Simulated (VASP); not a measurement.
Here is a VASP 6.6.1 calculation.

File POSCAR:

```
Te2Mo
1.0
    3.5613615028      0.0000000000      0.0000000000
   -1.7806807514      3.0842295335      0.0000000000
    0.0000000000      0.0000000000     31.5341825584
Mo Te
1 2
Direct
    0.3333333333      0.6666666667      0.2854045759
    0.6666666667      0.3333333333      0.3421377286
    0.6666666667      0.3333333333      0.2286714232
```

The input INCAR.step1:

```
PREC = Accurate ; ENCUT = 520
EDIFF = 1E-5 ; ISMEAR = 0
SIGMA = 0.01 ; LREAL = False
LASPH = True ; NELM = 80
ALGO = Normal ; ISIF = 2
LWAVE = True ; LCHARG = False
LDIPOL = True ; IDIPOL = 3
DIPOL = 0.5 0.5 0.285 ; NBANDS = 20
GGA = PE
```

File INCAR.step2:

```
PREC = Accurate ; ENCUT = 520
EDIFF = 1E-6 ; ISMEAR = 0
SIGMA = 0.01 ; LREAL = False
LASPH = True ; NELM = 80
ALGO = Normal ; ISIF = 2
LWAVE = False ; LCHARG = False
LDIPOL = True ; IDIPOL = 3
DIPOL = 0.5 0.5 0.285 ; METAGGA = R2SCAN
LHFCALC = True ; AEXX = 0.1
LMIXTAU = True ; PRECFOCK = Normal
NBANDS = 20 ; ISTART = 1
```

File KPOINTS:

```
regular mesh
0
Gamma
  6 6 1
```

Potentials or basis: VASP PAW PBE potentials, release 64 (Mo_sv, Te).

Run with:

```console
$ cat potpaw_PBE.64/Mo_sv/POTCAR potpaw_PBE.64/Te/POTCAR > POTCAR
$ cp INCAR.step1 INCAR
$ mpirun -np 1 vasp_std > vasp.out
$ cp INCAR.step2 INCAR
$ mpirun -np 1 vasp_std > vasp.out
```

**Question.** What does it give for the band gap on the k mesh?

**Answer.** 1.54 eV.

**Question.** Estimate the largest force.

**Answer.** 0.154 eV/Å.

Forces in eV/Å, atoms in the order of the input:
```
Mo   0.000  0.000  0.000
Te   0.000  0.000 -0.154
Te   0.000  0.000  0.154
```

Caveat: the PAW data sets were made with another functional, which shifts forces and pressure a little; spin-orbit coupling is left out, which moves the levels of the heavy elements.

Timing: the r2SCANh single point behind this (3 atoms in its input) took 74 min (wall time) on one MPI rank of AMD EPYC 9755. The host was shared with other jobs, which can slow a run.
